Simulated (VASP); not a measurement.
# Rb in VASP: single point with PBE

Aim: the single point of Rb with PBE.

Program: VASP 6.6.1. These are calculated values, not measurements. Logs are shortened: lines on timing, memory, paths and dates and some standing lists are left out, and cuts for length are marked.

### Step 1. The cell of the first run

The cell holds a sublattice, 2 atoms: a = 6.754 Å, b = 6.754 Å, c = 6.754 Å, α = 60.00°, β = 60.00°, γ = 60.00°.

### Step 2. Single point, PBE

Input file INCAR:

```
PREC = Accurate ; ENCUT = 400
EDIFF = 1E-6 ; ISMEAR = 0
SIGMA = 0.1 ; LREAL = False
LASPH = True ; NELM = 120
ALGO = Normal ; ISIF = 2
LWAVE = False ; LCHARG = False
GGA = PE ; NBANDS = 16
GGA_COMPAT = False
```

Input file KPOINTS:

```
Automatic mesh
0
Gamma
  6 6 6
```

Input file POSCAR:

```
Rb
1.0
    0.0000000000      4.7757820000      4.7757820000
    4.7757820000      0.0000000000      4.7757820000
    4.7757820000      4.7757820000      0.0000000000
Rb
2
Direct
    0.7500000000      0.7500000000      0.7500000000
    0.2500000000      0.2500000000      0.2500000000
```

Potentials or basis: VASP PAW PBE potentials, release 64 (Rb_sv).

Started as:

```
cat potpaw_PBE.64/Rb_sv/POTCAR > POTCAR
mpirun -np 1 vasp_std > vasp.out
```

OUTCAR:

```text
PREC = Accurate
   ENCUT = 400
   EDIFF = 1E-6
   ISMEAR = 0
   LREAL = False
   LASPH = True
   NELM = 120
   ISIF = 2
   GGA = PE

 ion  position               nearest neighbor table
   1  0.750  0.750  0.750-   2 4.78   2 4.78   2 4.78   2 4.78   2 4.78   2 4.78
   2  0.250  0.250  0.250-   1 4.78   1 4.78   1 4.78   1 4.78   1 4.78   1 4.78

  LATTYP: Found a face centered cubic cell.
 ALAT       =     9.5515640000

  Lattice vectors:

 A1 = (   0.0000000000,   4.7757820000,   4.7757820000)
 A2 = (   4.7757820000,   0.0000000000,   4.7757820000)
 A3 = (   4.7757820000,   4.7757820000,   0.0000000000)

Analysis of symmetry for initial positions (statically):
=====================================================================
 Subroutine PRICEL returns following result:

  LATTYP: Found a simple cubic cell.
 ALAT       =     4.7757820000

  Lattice vectors:

 A1 = (  -4.7757820000,   0.0000000000,   0.0000000000)
 A2 = (   0.0000000000,   0.0000000000,   4.7757820000)
 A3 = (   0.0000000000,   4.7757820000,   0.0000000000)

   2 primitive cells build up your supercell.

 Routine SETGRP: Setting up the symmetry group for a
 face centered cubic supercell.

 Subroutine GETGRP returns: Found 48 space group operations
 (whereof 48 operations were pure point group operations)
 out of a pool of 48 trial point group operations.

The static configuration has the point symmetry O_h .

Analysis of symmetry for dynamics (positions and initial velocities):
=====================================================================
 Subroutine PRICEL returns following result:

  LATTYP: Found a simple cubic cell.
 ALAT       =     4.7757820000

  Lattice vectors:

 A1 = (  -4.7757820000,   0.0000000000,   0.0000000000)
 A2 = (   0.0000000000,   0.0000000000,   4.7757820000)
 A3 = (   0.0000000000,   4.7757820000,   0.0000000000)

   2 primitive cells build up your supercell.

 Routine SETGRP: Setting up the symmetry group for a
 face centered cubic supercell.

 Subroutine GETGRP returns: Found 48 space group operations
 (whereof 48 operations were pure point group operations)
 out of a pool of 48 trial point group operations.

The dynamic configuration has the point symmetry O_h .

 Subroutine INISYM returns: Found 48 space group operations
 (whereof 48 operations are pure point group operations),
 and found     2 'primitive' translations

----------------------------------------------------------------------------------------

                                     Primitive cell

  volume of cell :     108.9265

  direct lattice vectors                    reciprocal lattice vectors
    -4.775782000  0.000000000  0.000000000    -0.209389792  0.000000000  0.000000000
     0.000000000  0.000000000  4.775782000     0.000000000  0.000000000  0.209389792
     0.000000000  4.775782000  0.000000000     0.000000000  0.209389792  0.000000000

  length of vectors
     4.775782000  4.775782000  4.775782000     0.209389792  0.209389792  0.209389792

  position of ions in fractional coordinates (direct lattice)
     0.500000000  0.500000000  0.500000000

  ion indices of the primitive-cell ions
   primitive index   ion index
                 1           1

----------------------------------------------------------------------------------------

 KPOINTS: Automatic mesh

Automatic generation of k-mesh.
 Grid dimensions read from file:
 generate k-points for:    6    6    6

 Generating k-lattice:

  Cartesian coordinates                     Fractional coordinates (reciprocal lattice)
    -0.017449149  0.017449149  0.017449149     0.166666667  0.000000000  0.000000000
     0.017449149 -0.017449149  0.017449149     0.000000000  0.166666667  0.000000000
     0.017449149  0.017449149 -0.017449149     0.000000000  0.000000000  0.166666667

  Length of vectors
     0.030222813  0.030222813  0.030222813

  Shift w.r.t. Gamma in fractional coordinates (k-lattice)
     0.000000000  0.000000000  0.000000000

 Subroutine IBZKPT returns following result:
 ===========================================

 Found     16 irreducible k-points:

 Following reciprocal coordinates:
            Coordinates               Weight
  0.000000  0.000000  0.000000      1.000000
  0.166667  0.000000  0.000000      8.000000
  0.333333  0.000000  0.000000      8.000000
  0.500000  0.000000  0.000000      4.000000
  0.166667  0.166667  0.000000      6.000000
  0.333333  0.166667  0.000000     24.000000
[... 8 lines left out ...]
 -0.333333  0.333333  0.166667     24.000000
 -0.333333  0.500000  0.166667     12.000000
   k-points           NKPTS =     16   k-points in BZ     NKDIM =     16   number of bands    NBANDS=     16
   number of dos      NEDOS =    301   number of ions     NIONS =      2
   total plane-waves  NPLWV = 110592
   dimension x,y,z NGX =    48 NGY =   48 NGZ =   48
   dimension x,y,z NGXF=    96 NGYF=   96 NGZF=   96
   ions per type =               2
   NGX,Y,Z   is equivalent  to a cutoff of  11.81, 11.81, 11.81 a.u.
   NGXF,Y,Z  is equivalent  to a cutoff of  23.63, 23.63, 23.63 a.u.
 SYSTEM =  unknown system
   PREC   = accura    normal or accurate (medium, high low for compatibility)
   ISTART =      0    job   : 0-new  1-cont  2-samecut
   ICHARG =      2    charge: 1-file 2-atom 10-const
   ISPIN  =      1    spin polarized calculation?
   LNONCOLLINEAR =      F non collinear calculations
   LSORBIT =      F    spin-orbit coupling
   LASPH  =      T    aspherical Exc in radial PAW
   ENCUT  =  400.0 eV  29.40 Ry    5.42 a.u.  11.01 11.01 11.01*2*pi/ulx,y,z
   NELM   =    120;   NELMIN=  2; NELMDL= -5     # of ELM steps
   EDIFF  = 0.1E-05   stopping-criterion for ELM
   LREAL  =      F    real-space projection
   EDIFFG = 0.1E-04   stopping-criterion for IOM
   NSW    =      0    number of steps for IOM
   IBRION =     -1    ionic relax: 0-MD 1-quasi-New 2-CG
   NFREE  =      0    steps in history (QN), initial steepest desc. (CG)
   ISIF   =      2    stress and relaxation
   ISYM   =      2    0-nonsym 1-usesym 2-fastsym
   POTIM  = 0.5000    time-step for ionic-motion
   TEBEG  =    0.0;   TEEND  =   0.0 temperature during run
   PSTRESS=    0.0 pullay stress
   NELECT =      18.0000    total number of electrons
   NUPDOWN=      -1.0000    fix difference up-down
   EMIN   =  10.00;   EMAX   =-10.00  energy-range for DOS
   EFERMI =   0.00;   METHOD = LEGACY
   ISMEAR =     0;   SIGMA  =   0.10  broadening in eV -4-tet -1-fermi 0-gaus
   EFERMI_NEDOS =   21; number of points for ismear=-14 and -15
   IALGO  =     38    algorithm
   IMIX   =      4    mixing-type and parameters
     AMIX     =   0.40;   BMIX     =  1.00
     AMIX_MAG =   1.60;   BMIX_MAG =  1.00
  volume/ion in A,a.u.               =     108.93       735.07
  Fermi-wavevector in a.u.,A,eV,Ry     =   0.713036  1.347442  6.917470  0.508420
  Thomas-Fermi vector in A             =   1.800568
   LORBIT       =      0    0 simple, 1 ext, 2 COOP (PROOUT), +10 PAW based schemes
   GGA     = PE    functional components
   LHFCALC =     F    Hartree Fock is set to
   AEXX    =    0.0000 exact exchange contribution
   IVDW    =     0    specifies the selected vdW correction
   LEPSILON=     F    determine dielectric tensor
   LRPA    =     F    only Hartree local field effects (RPA)
 non-spin polarized calculation
 Gauss-broadening in eV      SIGMA  =   0.10
  energy-cutoff  :      400.00
  volume of cell :      217.85
 maximum number of plane-waves:      3984
 NGX is ok and might be reduce to    48
   NGX = 21   NGY = 21   NGZ = 21

 number of electron      17.9999999 magnetization

 Free energy of the ion-electron system (eV)
  ---------------------------------------------------
  ext. energy  EPLUGINS =         0.00000000
  ---------------------------------------------------
  free energy    TOTEN  =        -1.66043801 eV

  energy without entropy =       -1.64047441  energy(sigma->0) =       -1.65045621

 E-fermi :  -0.3158     XC(G=0):  -5.0370

 val. band max:       -0.3177378244   @ k =  -0.3333   0.3333   0.1667
 cond. band min:      -0.2628114296   @ k =   0.5000   0.1667   0.0000
 fundamental gap:      0.0549263948
 Fermi energy:        -0.3158015686

 k-point     1 :       0.0000    0.0000    0.0000
  band No.  band energies     occupation
      1     -29.4565      2.00000
      2     -29.4484      2.00000
      3     -13.5642      2.00000
      4     -13.5642      2.00000
      5     -13.5642      2.00000
      6     -13.4991      2.00000
[... 8 lines left out ...]
     15       3.1947      0.00000
     16       3.3805      0.00000

 k-point     2 :       0.1667    0.0000    0.0000
  band No.  band energies     occupation
      1     -29.4559      2.00000
      2     -29.4489      2.00000
      3     -13.5606      2.00000
      4     -13.5600      2.00000
      5     -13.5600      2.00000
      6     -13.5044      2.00000
[... 8 lines left out ...]
     15       2.8352      0.00000
     16       3.3184      0.00000

 k-point     3 :       0.3333    0.0000    0.0000
  band No.  band energies     occupation
      1     -29.4544      2.00000
      2     -29.4504      2.00000
      3     -13.5504      2.00000
      4     -13.5485      2.00000
      5     -13.5485      2.00000
      6     -13.5180      2.00000
[... 8 lines left out ...]
     15       2.3982      0.00000
     16       3.0586      0.00000

 k-point     4 :       0.5000    0.0000    0.0000
  band No.  band energies     occupation
      1     -29.4524      2.00000
      2     -29.4524      2.00000
      3     -13.5351      2.00000
      4     -13.5351      2.00000
      5     -13.5324      2.00000
      6     -13.5324      2.00000
[... 8 lines left out ...]
     15       2.4997      0.00000
     16       2.4997      0.00000
[... 172 lines left out ...]
 k-point    14 :       0.5000    0.3333    0.1667
  band No.  band energies     occupation
      1     -29.4537      2.00000
      2     -29.4510      2.00000
      3     -13.5739      2.00000
      4     -13.5607      2.00000
      5     -13.5513      2.00000
      6     -13.5146      2.00000
[... 8 lines left out ...]
     15       2.4475      0.00000
     16       3.2177      0.00000

 k-point    15 :      -0.3333    0.3333    0.1667
  band No.  band energies     occupation
      1     -29.4524      2.00000
      2     -29.4524      2.00000
      3     -13.5728      2.00000
      4     -13.5728      2.00000
      5     -13.5332      2.00000
      6     -13.5332      2.00000
[... 8 lines left out ...]
     15       2.7962      0.00000
     16       2.7962      0.00000

 k-point    16 :      -0.3333    0.5000    0.1667
  band No.  band energies     occupation
      1     -29.4531      2.00000
      2     -29.4517      2.00000
      3     -13.5815      2.00000
      4     -13.5764      2.00000
      5     -13.5536      2.00000
      6     -13.5126      2.00000
[... 8 lines left out ...]
     15       2.5530      0.00000
     16       2.9707      0.00000

------------------------ aborting loop because EDIFF is reached ----------------------------------------

  FORCE on cell =-STRESS in cart. coord.  units (eV):
  Direction    XX          YY          ZZ          XY          YZ          ZX
  --------------------------------------------------------------------------------------
  -------------------------------------------------------------------------------------
  Total       -0.2313131     -0.2313131     -0.2313131     -0.0000000      0.0000000      0.0000000
  in kB       -1.7011685     -1.7011685     -1.7011685     -0.0000000      0.0000000      0.0000000
  external PRESSURE =      -1.7011685 kB  Pullay stress =       0.0000000 kB

 VOLUME and BASIS-vectors are now :
 -----------------------------------------------------------------------------
  energy-cutoff  :      400.00
  volume of cell :      217.85
      direct lattice vectors                 reciprocal lattice vectors
     0.000000000  4.775782000  4.775782000    -0.104694896  0.104694896  0.104694896
     4.775782000  0.000000000  4.775782000     0.104694896 -0.104694896  0.104694896
     4.775782000  4.775782000  0.000000000     0.104694896  0.104694896 -0.104694896

 POSITION                                       TOTAL-FORCE (eV/Angst)
 -----------------------------------------------------------------------------------
      7.16367      7.16367      7.16367         0.000000     -0.000000     -0.000000
      2.38789      2.38789      2.38789        -0.000000      0.000000      0.000000
 -----------------------------------------------------------------------------------
    total drift:                               -0.000000     -0.000000      0.000000

  FREE ENERGIE OF THE ION-ELECTRON SYSTEM (eV)
  ---------------------------------------------------
  free  energy   TOTEN  =        -1.6604380067 eV

  energy  without entropy=       -1.6404744142  energy(sigma->0) =       -1.65045621
```

It took 43 s on 1 thread of Intel Xeon 8259CL, shared host; peak memory 0.3 GiB.

Results:

```yaml
Free_energy: -1.6604 eV
Pressure: -0.2 GPa
Band_gap_on_the_k_mesh: zero (bands 9 and 10 overlap by 0.42 eV)
```

The gap in the log of VASP goes by the Fermi energy; the results here count the filled bands.